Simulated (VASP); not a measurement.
# Pd (Fm-3m) in VASP: further runs, part 2 of 2

VASP 6.6.1.

## Step 3: Single point, PBE

This run uses another cell than the first one, of 15.32 Å³/atom.

Contents of INCAR:

```
  ALGO = Normal
  EDIFF = 1E-6
  ENCUT = 500
  GGA = PE
  GGA_COMPAT = False
  ISIF = 2
  ISMEAR = 0
  LASPH = True
  LCHARG = False
  LREAL = False
  LWAVE = False
  NBANDS = 11
  NELM = 120
  PREC = Accurate
  SIGMA = 0.1
```

Contents of KPOINTS:

```
k-points
0
Gamma
  18 18 18
```

Contents of POSCAR:

```
Pd
1.0
    0.0000000000      1.9711436478      1.9711436478
    1.9711436478      0.0000000000      1.9711436478
    1.9711436478      1.9711436478      0.0000000000
Pd
1
Direct
    0.0000000000      0.0000000000      0.0000000000
```

Potentials or basis: VASP PAW PBE potentials, release 64 (Pd).

Launch:

```console
$ cat potpaw_PBE.64/Pd/POTCAR > POTCAR
$ mpirun -np 1 vasp_std > vasp.out
```

OUTCAR:

```text
EDIFF = 1E-6
   ENCUT = 500
   GGA = PE
   ISIF = 2
   ISMEAR = 0
   LASPH = True
   LREAL = False
   NELM = 120
   PREC = Accurate

 ion  position               nearest neighbor table
   1  0.000  0.000  0.000-

  LATTYP: Found a face centered cubic cell.
 ALAT       =     3.9422872956

  Lattice vectors:

 A1 = (   0.0000000000,   1.9711436478,   1.9711436478)
 A2 = (   1.9711436478,   0.0000000000,   1.9711436478)
 A3 = (   1.9711436478,   1.9711436478,   0.0000000000)

Analysis of symmetry for initial positions (statically):
=====================================================================
 Subroutine PRICEL returns:
 Original cell was already a primitive cell.

 Routine SETGRP: Setting up the symmetry group for a
 face centered cubic supercell.

 Subroutine GETGRP returns: Found 48 space group operations
 (whereof 48 operations were pure point group operations)
 out of a pool of 48 trial point group operations.

The static configuration has the point symmetry O_h .

Analysis of symmetry for dynamics (positions and initial velocities):
=====================================================================
 Subroutine PRICEL returns:
 Original cell was already a primitive cell.

 Routine SETGRP: Setting up the symmetry group for a
 face centered cubic supercell.

 Subroutine GETGRP returns: Found 48 space group operations
 (whereof 48 operations were pure point group operations)
 out of a pool of 48 trial point group operations.

The dynamic configuration has the point symmetry O_h .

 Subroutine INISYM returns: Found 48 space group operations
 (whereof 48 operations are pure point group operations),
 and found     1 'primitive' translations

----------------------------------------------------------------------------------------

                                     Primitive cell

  volume of cell :      15.3174

  direct lattice vectors                    reciprocal lattice vectors
     0.000000000  1.971143648  1.971143648    -0.253659849  0.253659849  0.253659849
     1.971143648  0.000000000  1.971143648     0.253659849 -0.253659849  0.253659849
     1.971143648  1.971143648  0.000000000     0.253659849  0.253659849 -0.253659849

  length of vectors
     2.787618080  2.787618080  2.787618080     0.439351746  0.439351746  0.439351746

  position of ions in fractional coordinates (direct lattice)
     0.000000000  0.000000000  0.000000000

  ion indices of the primitive-cell ions
   primitive index   ion index
                 1           1

----------------------------------------------------------------------------------------

 KPOINTS: k-points

Automatic generation of k-mesh.
 Grid dimensions read from file:
 generate k-points for:   18   18   18

 Generating k-lattice:

  Cartesian coordinates                     Fractional coordinates (reciprocal lattice)
    -0.014092214  0.014092214  0.014092214     0.055555556  0.000000000  0.000000000
     0.014092214 -0.014092214  0.014092214     0.000000000  0.055555556  0.000000000
     0.014092214  0.014092214 -0.014092214     0.000000000  0.000000000  0.055555556

  Length of vectors
     0.024408430  0.024408430  0.024408430

  Shift w.r.t. Gamma in fractional coordinates (k-lattice)
     0.000000000  0.000000000  0.000000000

 Subroutine IBZKPT returns following result:
 ===========================================

 Found    195 irreducible k-points:

 Following reciprocal coordinates:
            Coordinates               Weight
  0.000000  0.000000  0.000000      1.000000
  0.055556  0.000000  0.000000      8.000000
  0.111111  0.000000  0.000000      8.000000
  0.166667  0.000000  0.000000      8.000000
  0.222222  0.000000  0.000000      8.000000
  0.277778  0.000000  0.000000      8.000000
[... 16 lines left out ...]
 -0.277778  0.055556  0.000000     24.000000
 -0.222222  0.055556  0.000000     24.000000
 [... further k-points ...]
   k-points           NKPTS =    195   k-points in BZ     NKDIM =    195   number of bands    NBANDS=     11
   number of dos      NEDOS =    301   number of ions     NIONS =      1
   total plane-waves  NPLWV =   8000
   dimension x,y,z NGX =    20 NGY =   20 NGZ =   20
   dimension x,y,z NGXF=    40 NGYF=   40 NGZF=   40
   ions per type =               1
   NGX,Y,Z   is equivalent  to a cutoff of  11.93, 11.93, 11.93 a.u.
   NGXF,Y,Z  is equivalent  to a cutoff of  23.85, 23.85, 23.85 a.u.
 SYSTEM =  unknown system
   PREC   = accura    normal or accurate (medium, high low for compatibility)
   ISTART =      0    job   : 0-new  1-cont  2-samecut
   ICHARG =      2    charge: 1-file 2-atom 10-const
   ISPIN  =      1    spin polarized calculation?
   LNONCOLLINEAR =      F non collinear calculations
   LSORBIT =      F    spin-orbit coupling
   LASPH  =      T    aspherical Exc in radial PAW
   ENCUT  =  500.0 eV  36.75 Ry    6.06 a.u.   5.08  5.08  5.08*2*pi/ulx,y,z
   NELM   =    120;   NELMIN=  2; NELMDL= -5     # of ELM steps
   EDIFF  = 0.1E-05   stopping-criterion for ELM
   LREAL  =      F    real-space projection
   EDIFFG = 0.1E-04   stopping-criterion for IOM
   NSW    =      0    number of steps for IOM
   IBRION =     -1    ionic relax: 0-MD 1-quasi-New 2-CG
   NFREE  =      0    steps in history (QN), initial steepest desc. (CG)
   ISIF   =      2    stress and relaxation
   ISYM   =      2    0-nonsym 1-usesym 2-fastsym
   POTIM  = 0.5000    time-step for ionic-motion
   TEBEG  =    0.0;   TEEND  =   0.0 temperature during run
   PSTRESS=    0.0 pullay stress
   NELECT =      10.0000    total number of electrons
   NUPDOWN=      -1.0000    fix difference up-down
   EMIN   =  10.00;   EMAX   =-10.00  energy-range for DOS
   EFERMI =   0.00;   METHOD = LEGACY
   ISMEAR =     0;   SIGMA  =   0.10  broadening in eV -4-tet -1-fermi 0-gaus
   EFERMI_NEDOS =   21; number of points for ismear=-14 and -15
   IALGO  =     38    algorithm
   IMIX   =      4    mixing-type and parameters
     AMIX     =   0.40;   BMIX     =  1.00
     AMIX_MAG =   1.60;   BMIX_MAG =  1.00
  volume/ion in A,a.u.               =      15.32       103.37
  Fermi-wavevector in a.u.,A,eV,Ry     =   1.420190  2.683771 27.442143  2.016941
  Thomas-Fermi vector in A             =   2.541132
   LORBIT       =      0    0 simple, 1 ext, 2 COOP (PROOUT), +10 PAW based schemes
   GGA     = PE    functional components
   LHFCALC =     F    Hartree Fock is set to
   AEXX    =    0.0000 exact exchange contribution
   IVDW    =     0    specifies the selected vdW correction
   LEPSILON=     F    determine dielectric tensor
   LRPA    =     F    only Hartree local field effects (RPA)
 non-spin polarized calculation
 Gauss-broadening in eV      SIGMA  =   0.10
  energy-cutoff  :      500.00
  volume of cell :       15.32
 maximum number of plane-waves:       397
   NGX = 11   NGY = 11   NGZ = 11

 number of electron      10.0000000 magnetization

 number of electron       9.9999995 magnetization

 Free energy of the ion-electron system (eV)
  ---------------------------------------------------
  ext. energy  EPLUGINS =         0.00000000
  ---------------------------------------------------
  free energy    TOTEN  =        -5.22591186 eV

  energy without entropy =       -5.21368055  energy(sigma->0) =       -5.21979621

 E-fermi :   9.1529     XC(G=0): -12.9506

 val. band max:        9.1515365276   @ k =  -0.4444   0.3889   0.1111
 cond. band min:       9.1589004913   @ k =  -0.3889   0.3889   0.0556
 fundamental gap:      0.0073639637
 Fermi energy:         9.1529130354

 k-point     1 :       0.0000    0.0000    0.0000
  band No.  band energies     occupation
      1       2.3077      2.00000
      2       6.4856      2.00000
      3       6.4856      2.00000
      4       6.4856      2.00000
      5       7.9996      2.00000
      6       7.9996      2.00000
      7      26.3261      0.00000
      8      30.8891      0.00000
      9      30.8891      0.00000
     10      30.8891      0.00000
     11      35.4790      0.00000

 k-point     2 :       0.0556    0.0000    0.0000
  band No.  band energies     occupation
      1       2.4165      2.00000
      2       6.4482      2.00000
      3       6.5227      2.00000
      4       6.5227      2.00000
      5       7.9820      2.00000
      6       7.9820      2.00000
      7      26.4335      0.00000
      8      30.1282      0.00000
      9      31.0065      0.00000
     10      31.0065      0.00000
     11      35.5897      0.00000
[... 295 lines left out ...]
 k-point    24 :      -0.2222    0.0556    0.0000
  band No.  band energies     occupation
      1       3.9790      2.00000
      2       6.2807      2.00000
      3       6.7939      2.00000
      4       6.8252      2.00000
      5       7.8915      2.00000
      6       8.3851      2.00000
      7      23.7730      0.00000
      8      27.2631      0.00000
      9      30.9147      0.00000
     10      33.3831      0.00000
     11      33.6919      0.00000

 [... further k-points ...]
[... 5 lines left out ...]
  --------------------------------------------------------------------------------------
  -------------------------------------------------------------------------------------
  Total       -0.0243248     -0.0243248     -0.0243248     -0.0000000      0.0000000     -0.0000000
  in kB       -2.5443358     -2.5443358     -2.5443358     -0.0000000      0.0000000     -0.0000000
  external PRESSURE =      -2.5443358 kB  Pullay stress =       0.0000000 kB

 VOLUME and BASIS-vectors are now :
 -----------------------------------------------------------------------------
  energy-cutoff  :      500.00
  volume of cell :       15.32
      direct lattice vectors                 reciprocal lattice vectors
     0.000000000  1.971143648  1.971143648    -0.253659849  0.253659849  0.253659849
     1.971143648  0.000000000  1.971143648     0.253659849 -0.253659849  0.253659849
     1.971143648  1.971143648  0.000000000     0.253659849  0.253659849 -0.253659849

 POSITION                                       TOTAL-FORCE (eV/Angst)
 -----------------------------------------------------------------------------------
      0.00000      0.00000      0.00000         0.000000     -0.000000      0.000000
 -----------------------------------------------------------------------------------
    total drift:                                0.000000      0.000000      0.000000

  FREE ENERGIE OF THE ION-ELECTRON SYSTEM (eV)
  ---------------------------------------------------
  free  energy   TOTEN  =        -5.2259118627 eV

  energy  without entropy=       -5.2136805533  energy(sigma->0) =       -5.21979621
```

OSZICAR:

```text
N       E                     dE             d eps       ncg     rms          rms(c)
DAV:   1     0.414861265437E+02    0.41486E+02   -0.50059E+03  4346   0.818E+02
DAV:   2    -0.492601085234E+01   -0.46412E+02   -0.44751E+02  4893   0.177E+02
DAV:   3    -0.549280104562E+01   -0.56679E+00   -0.56462E+00  5106   0.210E+01
DAV:   4    -0.549562292730E+01   -0.28219E-02   -0.28215E-02  5124   0.158E+00
DAV:   5    -0.549565760702E+01   -0.34680E-04   -0.34680E-04  5742   0.155E-01    0.695E+00
DAV:   6    -0.523732938486E+01    0.25833E+00   -0.11252E+00  5253   0.851E+00    0.339E+00
DAV:   7    -0.522910254879E+01    0.82268E-02   -0.10922E-02  5474   0.761E-01    0.182E+00
DAV:   8    -0.522591152850E+01    0.31910E-02   -0.97077E-04  5265   0.231E-01    0.624E-02
DAV:   9    -0.522590809533E+01    0.34332E-05   -0.31258E-05  5562   0.479E-02    0.193E-02
DAV:  10    -0.522591228467E+01   -0.41893E-05   -0.33367E-06  5212   0.168E-02    0.464E-03
DAV:  11    -0.522591186272E+01    0.42194E-06   -0.35668E-08  3429   0.194E-03
   1 F= -.52259119E+01 E0= -.52197962E+01  d E =-.122313E-01
```

Wall time 21 s (1 thread of Intel Xeon 8481C, shared host); peak memory 0.15 GiB.

Results:

```yaml
Free_energy: -5.2259 eV
Pressure: -0.3 GPa
Band_gap_on_the_k_mesh: zero (bands 5 and 6 overlap by 1.48 eV)
```
